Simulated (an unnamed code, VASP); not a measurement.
**One calculation of AlNi3, two programs**

The input INCAR:

```
SYSTEM = AlNi3
ALGO     = Fast           ! electronic algorithm
EDIFF    = 1E-7           ! SCF threshold, eV
ENCUT    = 520            ! plane-wave cutoff, eV
GGA      = PS             ! functional
ISIF     = 2              ! what is computed and relaxed
ISMEAR   = 0              ! smearing method
LASPH    = .TRUE.         ! aspherical terms in the spheres
LCHARG   = .FALSE.        ! write CHGCAR
LREAL    = .FALSE.        ! projectors in reciprocal space
LWAVE    = .FALSE.        ! write WAVECAR
NBANDS   = 24             ! bands
NELM     = 60             ! most SCF steps
PREC     = Accurate       ! precision mode
SIGMA    = 0.15           ! smearing width, eV
```

The input KPOINTS:

```
k-points
0
G
  14 14 14
  0 0 0
```

The input POSCAR:

```
AlNi3
1.0
    0.0000000000      2.7984078593      2.7984078593
    2.7984078593      0.0000000000      2.7984078593
    2.7984078593      2.7984078593      0.0000000000
Al Ni
1 3
Direct
    0.5213578919      0.4786421081      0.4786421081
    0.2685416900      0.2314583100      0.2314583100
   -0.0469016693      0.0469016693      0.0469016693
    0.7685416900      0.7314583100      0.7314583100
```

Input for the unnamed code:

```yaml
crystal:
  lattice:
    - [0.0, 2.7984078593, 2.7984078593]
    - [2.7984078593, 0.0, 2.7984078593]
    - [2.7984078593, 2.7984078593, 0.0]
  atoms:
    - { symbol: Al, position: [0.5213578919, 0.4786421081, 0.4786421081] }
    - { symbol: Ni, position: [0.26854169, 0.23145831, 0.23145831] }
    - { symbol: Ni, position: [-0.0469016693, 0.0469016693, 0.0469016693] }
    - { symbol: Ni, position: [0.76854169, 0.73145831, 0.73145831] }
basis:
  ecutwfc: 420
kpoints:
  mp_grid: { grid: [14, 14, 14] }
hamiltonian:
  xc: pbesol
scf:
  occupations: { method: gaussian, width: 0.15 }
output:
  forces: true
  stress: true
  eigenvalues: true
```

Change from the starting cell: mode 7 (244.2 1/cm) frozen in, largest displacement +0.263 Å.

Alike in both runs: task single point; functional PBEsol; k mesh 14 × 14 × 14; occupations gaussian, width 0.15 eV; no spin polarisation.

|  | VASP | unnamed code |
| --- | --- | --- |
| version | VASP 6.6.1 | unnamed code |
| potentials or method | VASP PAW PBE potentials, release 64 (Al, Ni) | scalar-relativistic, plane waves, PAW |
| plane-wave cutoff (eV) | 520 | 420 |
| valence electrons in the cell | 33 | 57 |

VASP gave:

```
gap on the k mesh at the Fermi level (eV)                     : none
pressure (GPa)                                                : 8.3
traceless stress, the component that is largest in VASP (GPa) : -2.26
rms of the force components (eV/Å)                            : 1.229
```

Problem. Estimate the unnamed code's values.

Solution. gap on the k mesh at the Fermi level (eV): none; pressure (GPa): 8.5; traceless stress, the component that is largest in VASP (GPa): -2.33; rms of the force components (eV/Å): 1.237.

VASP's potentials were made for PBE, not for PBEsol. Atom by atom the forces differ by 0.009 eV/Å (rms over components). A gap of «none» marks a metal or a gap that the smearing closes. The functional is the same, so the differences come from potentials, cutoffs and numerics. VASP's potentials hold 33 valence electrons a cell and the unnamed code's 57, so a difference there can come from the potentials and not from the codes.

Run times:

|  | unnamed code | VASP |
| --- | --- | --- |
| wall time | 17 s | not given |
| run on | 2 threads | 1 core |
| processor | Intel Xeon Platinum 8488C (Sapphire Rapids) | AMD EPYC 9R45 (Zen 5) |
| launch command | `dft run input.yaml --threads 2 --pin off --max-ram 5120MiB --backend cpu --events-out ev --progress --plain --runs-dir out` | `mpirun -np 1 vasp_std > vasp.out` |

Each time is that of a single run on a host shared with other jobs, which can slow it. A time includes anything else that the run computed. The unnamed code was a development build.
